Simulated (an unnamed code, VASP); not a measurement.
**Two plane-wave programs on BP**

```xyz
2
Lattice="0.0000 2.2989 2.2989 2.2989 0.0000 2.2989 2.2989 2.2989 0.0000" Properties=species:S:1:pos:R:3 pbc="T T T"
B     0.0000    0.0000    0.0000
P     1.1494    1.1494    1.1494
```

Change from the starting cell: volume scaled by 1.04, ions relaxed.

Alike in both runs: functional PBE; k mesh 16 × 16 × 16; occupations fermi-dirac, width 0.02 eV; no spin polarisation.

The unnamed code relaxed the structure, and its values are those at the end. VASP's run is a single point on that final structure, the one shown.

|  | VASP | unnamed code |
| --- | --- | --- |
| version | VASP 6.6.1 | unnamed code |
| potentials or method | VASP PAW PBE potentials, release 64 (B, P) | plane-wave PAW, scalar-relativistic |
| plane-wave cutoff (eV) | 500 | 420 |
| valence electrons in the cell | 8 | 8 |

```tsv
	VASP	unnamed code	unnamed code less VASP
gap on the k mesh at the Fermi level (eV)	1.31	1.31	+0.004
pressure (GPa)	-5.1	-4.9	+0.19
```

With one functional, cell and mesh, what is left measures potentials, basis and numerics. The unnamed code's warnings: stress scf threshold loose.

Time and hardware:

- unnamed code: 22 s of wall time on 1 thread of an Intel Xeon at 2.5 GHz (Skylake/Cascade Lake), started by `dft run input.yaml --threads 1 --pin off --max-ram 3072MiB --backend cpu --events-out ev --progress --plain --runs-dir out`.

Each run was timed once on a host shared with other jobs, which can slow it. The unnamed code's time covers its whole relaxation. The unnamed code was a development build. These times show the scale of the cost.
